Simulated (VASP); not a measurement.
# Cd (P6_3/mmc) in VASP: single point with PBE

Aim: the single point of Cd with PBE.

Program: VASP 6.6.1. These are calculated values, not measurements. Logs are shortened: lines on timing, memory, paths and dates and some standing lists are left out, and cuts for length are marked.

### Step 1. The cell of the first run

The structure is hexagonal, space group P6_3/mmc (No. 194). The conventional cell has a = 3.033 Å, b = 3.033 Å, c = 11.551 Å, α = 90.00°, β = 90.00°, γ = 120.00°. Within 4.0 Å of Cd (site symmetry -3m) lie 12 Cd at 3.03 to 3.38 Å. Cd (site symmetry -6m2) has 12 Cd at 3.03 to 3.38 Å within 4.0 Å.

### Step 2. Single point, PBE

INCAR reads:

```
ALGO = Fast ; EDIFF = 1E-7
ENCUT = 520 ; GGA = PE
ISIF = 2 ; ISMEAR = 0
LASPH = T ; LCHARG = F
LREAL = F ; LWAVE = F
NBANDS = 32 ; NELM = 60
PREC = Accurate ; SIGMA = 0.1
```

KPOINTS reads:

```
k-points
0
Gamma
  18 18 4
```

POSCAR reads:

```
Cd
1.0
    3.0326979006      0.0000000001      0.0000000000
   -1.5163489503      2.6263934239      0.0000000000
    0.0000000000      0.0000000000     11.5510093948
Cd
4
Direct
    0.0000000000      0.0000000000      0.0000000000
    0.3333333333      0.6666666667      0.2500000000
    0.0000000000      0.0000000000      0.5000000000
    0.6666666667      0.3333333333      0.7500000000
```

Potentials or basis: VASP PAW PBE potentials, release 64 (Cd).

On the command line:

```bash
cat potpaw_PBE.64/Cd/POTCAR > POTCAR
mpirun -np 1 vasp_std > vasp.out
```

OUTCAR:

```text
EDIFF = 1E-7
   ENCUT = 520
   GGA = PE
   ISIF = 2
   ISMEAR = 0
   LASPH = T
   LREAL = F
   NELM = 60
   PREC = Accurate

 ion  position               nearest neighbor table
   1  0.000  0.000  0.000-   2 3.38   4 3.38   2 3.38   4 3.38   4 3.38   2 3.38
   2  0.333  0.667  0.250-   1 3.38   3 3.38   1 3.38   3 3.38   1 3.38   3 3.38
   3  0.000  0.000  0.500-   2 3.38   4 3.38   2 3.38   4 3.38   4 3.38   2 3.38
   4  0.667  0.333  0.750-   1 3.38   3 3.38   1 3.38   3 3.38   1 3.38   3 3.38

  LATTYP: Found a hexagonal cell.
 ALAT       =     3.0326979006
 C/A-ratio  =     3.8088229601

  Lattice vectors:

 A1 = (   3.0326979006,   0.0000000001,   0.0000000000)
 A2 = (  -1.5163489503,   2.6263934239,   0.0000000000)
 A3 = (   0.0000000000,   0.0000000000,  11.5510093948)

Analysis of symmetry for initial positions (statically):
=====================================================================
 Subroutine PRICEL returns:
 Original cell was already a primitive cell.

 Routine SETGRP: Setting up the symmetry group for a
 hexagonal supercell.

 Subroutine GETGRP returns: Found 24 space group operations
 (whereof 12 operations were pure point group operations)
 out of a pool of 24 trial point group operations.

The static configuration has the point symmetry D_3d.
 The point group associated with its full space group is D_6h.

Analysis of symmetry for dynamics (positions and initial velocities):
=====================================================================
 Subroutine PRICEL returns:
 Original cell was already a primitive cell.

 Routine SETGRP: Setting up the symmetry group for a
 hexagonal supercell.

 Subroutine GETGRP returns: Found 24 space group operations
 (whereof 12 operations were pure point group operations)
 out of a pool of 24 trial point group operations.

The dynamic configuration has the point symmetry D_3d.
 The point group associated with its full space group is D_6h.

 Subroutine INISYM returns: Found 24 space group operations
 (whereof 12 operations are pure point group operations),
 and found     1 'primitive' translations

----------------------------------------------------------------------------------------

                                     Primitive cell

  volume of cell :      92.0045

  direct lattice vectors                    reciprocal lattice vectors
     3.032697901  0.000000000  0.000000000     0.329739405  0.190375134  0.000000000
    -1.516348950  2.626393424  0.000000000    -0.000000000  0.380750268  0.000000000
     0.000000000  0.000000000 11.551009395     0.000000000  0.000000000  0.086572521

  length of vectors
     3.032697901  3.032697901 11.551009395     0.380750268  0.380750268  0.086572521

  position of ions in fractional coordinates (direct lattice)
     0.000000000  0.000000000  0.000000000
     0.333333333  0.666666667  0.250000000
     0.000000000  0.000000000  0.500000000
     0.666666667  0.333333333  0.750000000

  ion indices of the primitive-cell ions
   primitive index   ion index
                 1           1
                 2           2
                 3           3
                 4           4

----------------------------------------------------------------------------------------

 KPOINTS: k-points

Automatic generation of k-mesh.
 Grid dimensions read from file:
 generate k-points for:   18   18    4

 Generating k-lattice:

  Cartesian coordinates                     Fractional coordinates (reciprocal lattice)
     0.018318856  0.010576396  0.000000000     0.055555556  0.000000000  0.000000000
    -0.000000000  0.021152793  0.000000000    -0.000000000  0.055555556  0.000000000
     0.000000000  0.000000000  0.021643130     0.000000000  0.000000000  0.250000000

  Length of vectors
     0.021152793  0.021152793  0.021643130

  Shift w.r.t. Gamma in fractional coordinates (k-lattice)
     0.000000000  0.000000000  0.000000000

 Subroutine IBZKPT returns following result:
 ===========================================

 Found    111 irreducible k-points:

 Following reciprocal coordinates:
            Coordinates               Weight
  0.000000  0.000000  0.000000      1.000000
  0.055556  0.000000  0.000000      6.000000
  0.111111  0.000000  0.000000      6.000000
  0.166667  0.000000  0.000000      6.000000
  0.222222  0.000000  0.000000      6.000000
  0.277778  0.000000  0.000000      6.000000
[... 16 lines left out ...]
  0.333333  0.111111  0.000000     12.000000
  0.388889  0.111111  0.000000     12.000000
 [... further k-points ...]
   k-points           NKPTS =    111   k-points in BZ     NKDIM =    111   number of bands    NBANDS=     32
   number of dos      NEDOS =    301   number of ions     NIONS =      4
   total plane-waves  NPLWV =  51840
   dimension x,y,z NGX =    24 NGY =   24 NGZ =   90
   dimension x,y,z NGXF=    48 NGYF=   48 NGZF=  180
   ions per type =               4
   NGX,Y,Z   is equivalent  to a cutoff of  13.16, 13.16, 12.95 a.u.
   NGXF,Y,Z  is equivalent  to a cutoff of  26.31, 26.31, 25.91 a.u.
 SYSTEM =  unknown system
   PREC   = accura    normal or accurate (medium, high low for compatibility)
   ISTART =      0    job   : 0-new  1-cont  2-samecut
   ICHARG =      2    charge: 1-file 2-atom 10-const
   ISPIN  =      1    spin polarized calculation?
   LNONCOLLINEAR =      F non collinear calculations
   LSORBIT =      F    spin-orbit coupling
   LASPH  =      T    aspherical Exc in radial PAW
   ENCUT  =  520.0 eV  38.22 Ry    6.18 a.u.   5.64  5.64 21.48*2*pi/ulx,y,z
   NELM   =     60;   NELMIN=  2; NELMDL= -5     # of ELM steps
   EDIFF  = 0.1E-06   stopping-criterion for ELM
   LREAL  =      F    real-space projection
   EDIFFG = 0.1E-05   stopping-criterion for IOM
   NSW    =      0    number of steps for IOM
   IBRION =     -1    ionic relax: 0-MD 1-quasi-New 2-CG
   NFREE  =      0    steps in history (QN), initial steepest desc. (CG)
   ISIF   =      2    stress and relaxation
   ISYM   =      2    0-nonsym 1-usesym 2-fastsym
   POTIM  = 0.5000    time-step for ionic-motion
   TEBEG  =    0.0;   TEEND  =   0.0 temperature during run
   PSTRESS=    0.0 pullay stress
   NELECT =      48.0000    total number of electrons
   NUPDOWN=      -1.0000    fix difference up-down
   EMIN   =  10.00;   EMAX   =-10.00  energy-range for DOS
   EFERMI =   0.00;   METHOD = LEGACY
   ISMEAR =     0;   SIGMA  =   0.10  broadening in eV -4-tet -1-fermi 0-gaus
   EFERMI_NEDOS =   21; number of points for ismear=-14 and -15
   IALGO  =     68    algorithm
   IMIX   =      4    mixing-type and parameters
     AMIX     =   0.40;   BMIX     =  1.00
     AMIX_MAG =   1.60;   BMIX_MAG =  1.00
  volume/ion in A,a.u.               =      23.00       155.22
  Fermi-wavevector in a.u.,A,eV,Ry     =   1.317910  2.490488 23.631765  1.736886
  Thomas-Fermi vector in A             =   2.447917
   LORBIT       =      0    0 simple, 1 ext, 2 COOP (PROOUT), +10 PAW based schemes
   GGA     = PE    functional components
   LHFCALC =     F    Hartree Fock is set to
   AEXX    =    0.0000 exact exchange contribution
   IVDW    =     0    specifies the selected vdW correction
   LEPSILON=     F    determine dielectric tensor
   LRPA    =     F    only Hartree local field effects (RPA)
 non-spin polarized calculation
 RMM-DIIS sequential band-by-band and
 Gauss-broadening in eV      SIGMA  =   0.10
  energy-cutoff  :      520.00
  volume of cell :       92.00
 maximum number of plane-waves:      2515
 NGX is ok and might be reduce to    24
   NGX = 11   NGY = 11   NGZ = 43

 number of electron      47.9999971 magnetization

 Free energy of the ion-electron system (eV)
  ---------------------------------------------------
  ext. energy  EPLUGINS =         0.00000000
  ---------------------------------------------------
  free energy    TOTEN  =        -2.97562593 eV

  energy without entropy =       -2.96925109  energy(sigma->0) =       -2.97243851

 E-fermi :   2.5880     XC(G=0): -10.6967

 val. band max:        2.5794818828   @ k =   0.0556   0.0000   0.5000
 cond. band min:       2.5888542686   @ k =   0.3333   0.2778   0.0000
 fundamental gap:      0.0093723858
 Fermi energy:         2.5879874894

 k-point     1 :       0.0000    0.0000    0.0000
  band No.  band energies     occupation
      1      -7.1116      2.00000
      2      -7.0058      2.00000
      3      -7.0017      2.00000
      4      -6.8975      2.00000
      5      -6.5817      2.00000
      6      -6.5817      2.00000
[... 24 lines left out ...]
     31      16.9069      0.00000
     32      16.9345      0.00000

 k-point     2 :       0.0556    0.0000    0.0000
  band No.  band energies     occupation
      1      -7.0823      2.00000
      2      -6.9772      2.00000
      3      -6.9741      2.00000
      4      -6.8720      2.00000
      5      -6.5929      2.00000
      6      -6.5814      2.00000
[... 24 lines left out ...]
     31      16.4104      0.00000
     32      16.4705      0.00000

 k-point     3 :       0.1111    0.0000    0.0000
  band No.  band energies     occupation
      1      -7.0076      2.00000
      2      -6.9083      2.00000
      3      -6.9076      2.00000
      4      -6.8125      2.00000
      5      -6.6183      2.00000
      6      -6.6070      2.00000
[... 24 lines left out ...]
     31      14.5514      0.00000
     32      15.1676      0.00000

 k-point     4 :       0.1667    0.0000    0.0000
  band No.  band energies     occupation
      1      -6.9473      2.00000
      2      -6.8579      2.00000
      3      -6.8555      2.00000
      4      -6.7565      2.00000
      5      -6.6516      2.00000
      6      -6.6179      2.00000
[... 24 lines left out ...]
     31      13.2933      0.00000
     32      14.1238      0.00000

 k-point     5 :       0.2222    0.0000    0.0000
  band No.  band energies     occupation
      1      -6.9733      2.00000
      2      -6.8822      2.00000
      3      -6.8802      2.00000
      4      -6.7848      2.00000
      5      -6.6467      2.00000
      6      -6.6273      2.00000
[... 584 lines left out ...]
     31      10.0154      0.00000
     32      11.2469      0.00000

 k-point    22 :       0.2778    0.1111    0.0000
  band No.  band energies     occupation
      1      -7.0179      2.00000
      2      -6.9265      2.00000
      3      -6.9253      2.00000
      4      -6.8660      2.00000
      5      -6.8060      2.00000
      6      -6.7141      2.00000
[... 24 lines left out ...]
     31       9.3904      0.00000
     32      10.0684      0.00000

 k-point    23 :       0.3333    0.1111    0.0000
  band No.  band energies     occupation
      1      -7.0841      2.00000
      2      -6.9900      2.00000
      3      -6.9844      2.00000
      4      -6.9343      2.00000
      5      -6.8867      2.00000
      6      -6.7705      2.00000
[... 24 lines left out ...]
     31       9.0805      0.00000
     32       9.4701      0.00000

 k-point    24 :       0.3889    0.1111    0.0000
  band No.  band energies     occupation
      1      -7.1275      2.00000
      2      -7.0327      2.00000
      3      -7.0230      2.00000
      4      -6.9798      2.00000
      5      -6.9383      2.00000
      6      -6.8078      2.00000
[... 24 lines left out ...]
     31       8.7763      0.00000
     32       9.8311      0.00000

 [... further k-points ...]
[... 5 lines left out ...]
  --------------------------------------------------------------------------------------
  -------------------------------------------------------------------------------------
  Total        0.1611740      0.1611740      0.0702005      0.0000000      0.0000000      0.0000000
  in kB        2.8067046      2.8067046      1.2224798      0.0000000      0.0000000      0.0000000
  external PRESSURE =       2.2786297 kB  Pullay stress =       0.0000000 kB

 VOLUME and BASIS-vectors are now :
 -----------------------------------------------------------------------------
  energy-cutoff  :      520.00
  volume of cell :       92.00
      direct lattice vectors                 reciprocal lattice vectors
     3.032697901  0.000000000  0.000000000     0.329739405  0.190375134  0.000000000
    -1.516348950  2.626393424  0.000000000    -0.000000000  0.380750268  0.000000000
     0.000000000  0.000000000 11.551009395     0.000000000  0.000000000  0.086572521

 POSITION                                       TOTAL-FORCE (eV/Angst)
 -----------------------------------------------------------------------------------
      0.00000      0.00000      0.00000        -0.000000     -0.000000      0.000000
     -0.00000      1.75093      2.88775        -0.000000      0.000000     -0.000000
      0.00000      0.00000      5.77550        -0.000000     -0.000000      0.000000
      1.51635      0.87546      8.66326         0.000000     -0.000000      0.000000
 -----------------------------------------------------------------------------------
    total drift:                               -0.000000      0.000000     -0.000000

  FREE ENERGIE OF THE ION-ELECTRON SYSTEM (eV)
  ---------------------------------------------------
  free  energy   TOTEN  =        -2.9756259278 eV

  energy  without entropy=       -2.9692510918  energy(sigma->0) =       -2.97243851
```

It took 2 min on 1 thread of Intel Xeon 6975P-C (Granite Rapids), shared host; peak memory 0.38 GiB.

What came out:

```yaml
Free_energy: -2.9756 eV
Pressure: 0.2 GPa
Band_gap_on_the_k_mesh: zero (band 24 reaches 4.12 eV, above the bottom of band 25 at -0.25 eV)
```
